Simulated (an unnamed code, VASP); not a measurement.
**EuMn in VASP and in the unnamed code**

```
Eu Mn
1.0
     3.75956    0.00000    0.00000
     0.00000    3.87235    0.00000
     0.00000    0.00000    3.75956
Eu Mn
1 1
Direct
  0.00000 0.00000 0.00000
  0.50000 0.50000 0.50000
```

Change from the starting cell: strain e2 = +0.03, atoms carried along.

Alike in both runs: task single point; functional PBE; k mesh 8 × 8 × 8; occupations gaussian, width 0.05 eV; collinear spin; Hubbard terms Eu f U = 6.0 eV.

|  | VASP | unnamed code |
| --- | --- | --- |
| version | VASP 6.6.1 | unnamed code |
| potentials or method | VASP PAW PBE potentials, release 64 (Eu, Mn_pv) | scalar-relativistic, plane waves, PAW |
| plane-wave cutoff (eV) | 520 | 420 |
| valence electrons in the cell | 30 | 32 |

```csv
,VASP,unnamed code,unnamed code less VASP
gap on the k mesh at the Fermi level (eV),none,none,-
pressure (GPa),-0.6,-0.7,-0.07
"traceless stress, the component that is largest in VASP (GPa)",-0.18,-0.17,+0.007
net moment per atom (μB),1.75,1.75,+0.001
size of the moment on the site where the two differ most (μB),6.83,7.07,+0.246
```

Site moments also hang on the region over which each program counts them. The programs project onto different local orbitals, so the same U acts differently, and such runs can settle in different states. A gap of «none» marks a metal or a gap that the smearing closes. VASP's potentials hold 30 valence electrons a cell and the unnamed code's 32, so a difference there can come from the potentials and not from the codes. The unnamed code's warnings: filled band counts differ across k points.

Neither program's run includes spin-orbit coupling.

Time and hardware:

|  | VASP | unnamed code |
| --- | --- | --- |
| wall time | not given | 11 s |
| run on | 1 core | 2 threads |
| processor | virtual AMD Turin | Arm Neoverse V2 |
| launch command | `mpirun -np 1 vasp_std > vasp.out` | `dft run input.yaml --threads 2 --pin off --max-ram 2662MiB --backend cpu --events-out ev --progress --plain --runs-dir out` |

Each run was timed once on a shared host, so it is rough. A run may also have computed things that aren't shown. The unnamed code was a development build. These times show the scale of the cost.
